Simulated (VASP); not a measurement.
# Fe (C2/c) in VASP: single point with PBE

Aim: the single point of Fe with PBE.

Program: VASP 6.6.1. These are calculated values, not measurements. Logs are shortened: lines on timing, memory, paths and dates and some standing lists are left out, and cuts for length are marked.

## (1) The cell of the first run

The structure is monoclinic, space group C2/c (No. 15). Conventional cell: a = 2.440 Å, b = 7.824 Å, c = 2.507 Å, α = 90.00°, β = 118.85°, γ = 90.00°. Within 3.1 Å of Fe (site symmetry 2) lie 14 Fe at 2.32 to 2.90 Å.

## (2) Single point, PBE, collinear spin, antiferromagnetic start

INCAR reads:

```
PREC     = Accurate       # precision mode
ENCUT    = 600            # plane-wave cutoff, eV
EDIFF    = 1E-6           # SCF threshold, eV
ISMEAR   = -1             # smearing method
SIGMA    = 0.05           # smearing width, eV
LREAL    = F              # projectors in reciprocal space
LASPH    = T              # aspherical terms in the spheres
NELM     = 200            # most SCF steps
ALGO     = Normal         # electronic algorithm
ISIF     = 2              # what is computed and relaxed
LWAVE    = F              # write WAVECAR
LCHARG   = F              # write CHGCAR
ISPIN    = 2              # spin polarisation
MAGMOM   = 2.5 -2.5       # initial moments
LORBIT   = 11             # projections on sites
LMAXMIX  = 4              # l up to which the mixer works
GGA      = PE             # functional
ISYM     = 0            
NBANDS   = 19             # bands
GGA_COMPAT= F
```

KPOINTS reads:

```
Automatic mesh
0
Gamma
  14 14 10
```

POSCAR reads:

```
Fe
1.0
   -2.7646851969      2.7679362719      1.2198680479
    2.7679362719     -2.7646851969      1.2198680479
    1.5509598963      1.5509598963     -1.2139136979
Fe
2
Direct
    0.0000962915      0.9999037085      1.0000000000
    0.7499037085      0.2500962915      0.5000000000
```

Potentials or basis: VASP PAW PBE potentials, release 64 (Fe).

The run is started by

```
$ cat potpaw_PBE.64/Fe/POTCAR > POTCAR
$ mpirun -np 1 vasp_std > vasp.out
```

OUTCAR:

```text
PREC = Accurate
   ENCUT = 600
   EDIFF = 1E-6
   ISMEAR = -1
   LREAL = F
   LASPH = T
   NELM = 200
   ISIF = 2
   ISPIN = 2
   LORBIT = 11
   GGA = PE
   ISYM = 0

 ion  position               nearest neighbor table
   1  0.000  1.000  0.000-   2 2.32   2 2.32   2 2.32   2 2.32   2 2.89   2 2.89   2 2.90   2 2.90

   2  0.750  0.250  0.500-   1 2.32   1 2.32   1 2.32   1 2.32   1 2.89   1 2.89   1 2.90   1 2.90

IMPORTANT INFORMATION: All symmetrisations will be switched off!
NOSYMM: (Re-)initialisation of all symmetry stuff for point group C_1.

----------------------------------------------------------------------------------------

                                     Primitive cell

  volume of cell :      20.9569

  direct lattice vectors                    reciprocal lattice vectors
    -2.764685197  2.767936272  1.219868048     0.069863511  0.250609656  0.409453350
     2.767936272 -2.764685197  1.219868048     0.250609656  0.069863511  0.409453350
     1.550959896  1.550959896 -1.213913698     0.322045115  0.322045115 -0.000858284

  length of vectors
     4.097930392  4.097930392  2.506898416     0.485116641  0.485116641  0.455441379

  position of ions in fractional coordinates (direct lattice)
     0.000096292  0.999903708  0.000000000
     0.749903708  0.250096292  0.500000000

  ion indices of the primitive-cell ions
   primitive index   ion index
                 1           1
                 2           2

----------------------------------------------------------------------------------------

 KPOINTS: Automatic mesh

Automatic generation of k-mesh.
 Grid dimensions read from file:
 generate k-points for:   14   14   10

 Generating k-lattice:

  Cartesian coordinates                     Fractional coordinates (reciprocal lattice)
     0.004990251  0.017900690  0.029246668     0.071428571  0.000000000  0.000000000
     0.017900690  0.004990251  0.029246668     0.000000000  0.071428571  0.000000000
     0.032204512  0.032204512 -0.000085828    -0.000000000 -0.000000000  0.100000000

  Length of vectors
     0.034651189  0.034651189  0.045544138

  Shift w.r.t. Gamma in fractional coordinates (k-lattice)
     0.000000000  0.000000000  0.000000000

 Subroutine IBZKPT returns following result:
 ===========================================

 Found    984 irreducible k-points:

 Following reciprocal coordinates:
            Coordinates               Weight
  0.000000  0.000000  0.000000      1.000000
  0.071429  0.000000  0.000000      2.000000
 -0.000000 -0.071429  0.000000      2.000000
  0.142857  0.000000  0.000000      2.000000
  0.000000 -0.142857  0.000000      2.000000
  0.214286 -0.000000 -0.000000      2.000000
[... 16 lines left out ...]
  0.357143  0.071429  0.000000      2.000000
 -0.071429 -0.357143  0.000000      2.000000
 [... further k-points ...]
   k-points           NKPTS =    984   k-points in BZ     NKDIM =    984   number of bands    NBANDS=     19
   number of dos      NEDOS =    301   number of ions     NIONS =      2
   total plane-waves  NPLWV =  25920
   dimension x,y,z NGX =    36 NGY =   36 NGZ =   20
   dimension x,y,z NGXF=    72 NGYF=   72 NGZF=   40
   ions per type =               2
   NGX,Y,Z   is equivalent  to a cutoff of  14.60, 14.60, 13.26 a.u.
   NGXF,Y,Z  is equivalent  to a cutoff of  29.21, 29.21, 26.53 a.u.
 SYSTEM =  unknown system
   PREC   = accura    normal or accurate (medium, high low for compatibility)
   ISTART =      0    job   : 0-new  1-cont  2-samecut
   ICHARG =      2    charge: 1-file 2-atom 10-const
   ISPIN  =      2    spin polarized calculation?
   LNONCOLLINEAR =      F non collinear calculations
   LSORBIT =      F    spin-orbit coupling
   LASPH  =      T    aspherical Exc in radial PAW
   ENCUT  =  600.0 eV  44.10 Ry    6.64 a.u.   8.18  8.18  5.01*2*pi/ulx,y,z
   NELM   =    200;   NELMIN=  2; NELMDL= -5     # of ELM steps
   EDIFF  = 0.1E-05   stopping-criterion for ELM
   LREAL  =      F    real-space projection
   EDIFFG = 0.1E-04   stopping-criterion for IOM
   NSW    =      0    number of steps for IOM
   IBRION =     -1    ionic relax: 0-MD 1-quasi-New 2-CG
   NFREE  =      0    steps in history (QN), initial steepest desc. (CG)
   ISIF   =      2    stress and relaxation
   ISYM   =      0    0-nonsym 1-usesym 2-fastsym
   POTIM  = 0.5000    time-step for ionic-motion
   TEBEG  =    0.0;   TEEND  =   0.0 temperature during run
   PSTRESS=    0.0 pullay stress
   NELECT =      16.0000    total number of electrons
   NUPDOWN=      -1.0000    fix difference up-down
   EMIN   =  10.00;   EMAX   =-10.00  energy-range for DOS
   EFERMI =   0.00;   METHOD = LEGACY
   ISMEAR =    -1;   SIGMA  =   0.05  broadening in eV -4-tet -1-fermi 0-gaus
   EFERMI_NEDOS =   21; number of points for ismear=-14 and -15
   IALGO  =     38    algorithm
   IMIX   =      4    mixing-type and parameters
     AMIX     =   0.40;   BMIX     =  1.00
     AMIX_MAG =   1.60;   BMIX_MAG =  1.00
  volume/ion in A,a.u.               =      10.48        70.71
  Fermi-wavevector in a.u.,A,eV,Ry     =   1.496256  2.827513 30.460463  2.238781
  Thomas-Fermi vector in A             =   2.608295
   LORBIT       =     11    0 simple, 1 ext, 2 COOP (PROOUT), +10 PAW based schemes
   GGA     = PE    functional components
   LHFCALC =     F    Hartree Fock is set to
   AEXX    =    0.0000 exact exchange contribution
   IVDW    =     0    specifies the selected vdW correction
   LEPSILON=     F    determine dielectric tensor
   LRPA    =     F    only Hartree local field effects (RPA)
 spin polarized calculation
  energy-cutoff  :      600.00
  volume of cell :       20.96
 maximum number of plane-waves:       715
 NGX is ok and might be reduce to    36
   NGX = 17   NGY = 17   NGZ =  9

 number of electron      16.0000002 magnetization      -0.0000726

 number of electron      16.0000002 magnetization       0.0000199

 Free energy of the ion-electron system (eV)
  ---------------------------------------------------
  ext. energy  EPLUGINS =         0.00000000
  ---------------------------------------------------
  free energy    TOTEN  =       -15.90022705 eV

  energy without entropy =      -15.87237340  energy(sigma->0) =      -15.88630023

 E-fermi :   6.6924     XC(G=0): -13.6056

 val. band max:        6.6923190181   @ k =  -0.0714   0.5000   0.2000
 cond. band min:       6.6929661474   @ k =   0.5000   0.4286  -0.3000
 fundamental gap:      0.0006471292
 Fermi energy:         6.6923670884

 spin component 1

 k-point     1 :       0.0000    0.0000    0.0000
  band No.  band energies     occupation
      1      -2.1319      1.00000
      2       1.9569      1.00000
      3       4.5507      1.00000
      4       4.9173      1.00000
      5       5.1574      1.00000
      6       5.2969      1.00000
[... 11 lines left out ...]
     18      33.7228      0.00000
     19      34.5598      0.00000

 k-point     2 :       0.0714    0.0000    0.0000
  band No.  band energies     occupation
      1      -1.9307      1.00000
      2       2.0738      1.00000
      3       4.5913      1.00000
      4       4.9147      1.00000
      5       5.1242      1.00000
      6       5.2905      1.00000
[... 11 lines left out ...]
     18      32.9005      0.00000
     19      33.4226      0.00000

 k-point     3 :      -0.0000   -0.0714    0.0000
  band No.  band energies     occupation
      1      -1.9307      1.00000
      2       2.0738      1.00000
      3       4.5913      1.00000
      4       4.9147      1.00000
      5       5.1242      1.00000
      6       5.2905      1.00000
[... 11 lines left out ...]
     18      32.9005      0.00000
     19      33.4226      0.00000

 k-point     4 :       0.1429    0.0000    0.0000
  band No.  band energies     occupation
      1      -1.3462      1.00000
      2       2.3835      1.00000
      3       4.4216      1.00000
      4       4.6626      1.00000
      5       5.0184      1.00000
      6       5.2298      1.00000
[... 407 lines left out ...]
     18      28.5498      0.00000
     19      32.4145      0.00000

 k-point    23 :       0.3571    0.0714    0.0000
  band No.  band energies     occupation
      1       1.8712      1.00000
      2       2.4541      1.00000
      3       2.8330      1.00000
      4       4.3163      1.00000
      5       4.9029      1.00000
      6       5.4256      1.00000
[... 11 lines left out ...]
     18      27.8922      0.00000
     19      31.1065      0.00000

 k-point    24 :      -0.0714   -0.3571    0.0000
  band No.  band energies     occupation
      1       1.8712      1.00000
      2       2.4541      1.00000
      3       2.8330      1.00000
      4       4.3163      1.00000
      5       4.9029      1.00000
      6       5.4256      1.00000
[... 11 lines left out ...]
     18      27.8922      0.00000
     19      31.1065      0.00000

 [... further k-points ...]

 spin component 2

 k-point     1 :       0.0000    0.0000    0.0000
  band No.  band energies     occupation
      1      -2.1319      1.00000
      2       1.9569      1.00000
      3       4.5507      1.00000
      4       4.9174      1.00000
      5       5.1574      1.00000
      6       5.2969      1.00000
[... 11 lines left out ...]
     18      33.7228      0.00000
     19      34.5598      0.00000

 k-point     2 :       0.0714    0.0000    0.0000
  band No.  band energies     occupation
      1      -1.9306      1.00000
      2       2.0739      1.00000
      3       4.5913      1.00000
      4       4.9147      1.00000
      5       5.1242      1.00000
      6       5.2905      1.00000
[... 11 lines left out ...]
     18      32.9006      0.00000
     19      33.4226      0.00000

 k-point     3 :      -0.0000   -0.0714    0.0000
  band No.  band energies     occupation
      1      -1.9306      1.00000
      2       2.0739      1.00000
      3       4.5913      1.00000
      4       4.9147      1.00000
      5       5.1242      1.00000
      6       5.2905      1.00000
[... 11 lines left out ...]
     18      32.9006      0.00000
     19      33.4226      0.00000

 k-point     4 :       0.1429    0.0000    0.0000
  band No.  band energies     occupation
      1      -1.3462      1.00000
      2       2.3835      1.00000
      3       4.4216      1.00000
      4       4.6626      1.00000
      5       5.0184      1.00000
      6       5.2298      1.00000
[... 407 lines left out ...]
     18      28.5498      0.00000
     19      32.4145      0.00000

 k-point    23 :       0.3571    0.0714    0.0000
  band No.  band energies     occupation
      1       1.8712      1.00000
      2       2.4541      1.00000
      3       2.8330      1.00000
      4       4.3163      1.00000
      5       4.9029      1.00000
      6       5.4256      1.00000
[... 11 lines left out ...]
     18      27.8922      0.00000
     19      31.1065      0.00000

 k-point    24 :      -0.0714   -0.3571    0.0000
  band No.  band energies     occupation
      1       1.8712      1.00000
      2       2.4541      1.00000
      3       2.8330      1.00000
      4       4.3163      1.00000
      5       4.9029      1.00000
      6       5.4256      1.00000
[... 11 lines left out ...]
     18      27.8922      0.00000
     19      31.1065      0.00000

 [... further k-points ...]

------------------------ aborting loop because EDIFF is reached ----------------------------------------

  FORCE on cell =-STRESS in cart. coord.  units (eV):
  Direction    XX          YY          ZZ          XY          YZ          ZX
  --------------------------------------------------------------------------------------
  -------------------------------------------------------------------------------------
  Total        0.9606132      0.9606136     -0.4787942     -1.5257494     -0.0166290     -0.0166290
  in kB       73.4398893     73.4399218    -36.6043220   -116.6451555     -1.2713043     -1.2713082
  external PRESSURE =      36.7584964 kB  Pullay stress =       0.0000000 kB

 VOLUME and BASIS-vectors are now :
 -----------------------------------------------------------------------------
  energy-cutoff  :      600.00
  volume of cell :       20.96
      direct lattice vectors                 reciprocal lattice vectors
    -2.764685197  2.767936272  1.219868048     0.069863511  0.250609656  0.409453350
     2.767936272 -2.764685197  1.219868048     0.250609656  0.069863511  0.409453350
     1.550959896  1.550959896 -1.213913698     0.322045115  0.322045115 -0.000858284

 POSITION                                       TOTAL-FORCE (eV/Angst)
 -----------------------------------------------------------------------------------
      2.76740     -2.76415      1.21987        -0.006803      0.006803      0.000000
     -0.60552      2.15973      0.61291         0.006803     -0.006803     -0.000000
 -----------------------------------------------------------------------------------
    total drift:                                0.000001     -0.000002      0.000001

  FREE ENERGIE OF THE ION-ELECTRON SYSTEM (eV)
  ---------------------------------------------------
  free  energy   TOTEN  =       -15.9002270496 eV

  energy  without entropy=      -15.8723734048  energy(sigma->0) =      -15.88630023

 total charge

# of ion       s       p       d       tot
------------------------------------------
    1        0.527   0.609   6.332   7.469
    2        0.527   0.609   6.332   7.469
--------------------------------------------------
tot          1.054   1.219  12.664  14.937

 magnetization (x)

# of ion       s       p       d       tot
------------------------------------------
    1        0.002   0.011   0.900   0.912
    2       -0.002  -0.011  -0.900  -0.912
--------------------------------------------------
tot          0.000   0.000   0.000   0.000
```

Wall time 41 min (1 thread of Oxide Virtual Turin-like, shared host); peak memory 0.69 GiB.

What came out:

```
Free energy                                           : -15.9002 eV
Pressure                                              : 3.7 GPa
Largest force                                         : 0.010 eV/Å
Band gap on the k mesh                                : zero (filled and empty bands overlap)
Net moment                                            : 0.00 μB per cell
Site moments                                          : Fe +0.91, -0.91 μB
Valence electrons inside the program's atomic spheres : Fe 7.47
```

Forces on the atoms (eV/Å):
```
Fe  -0.007  0.007  0.000
Fe   0.007 -0.007  0.000
```

Caveat: the stress differs along the axes, from -4 to 7 GPa; the antiferromagnetic order is the one typed at the start, and another may lie lower.
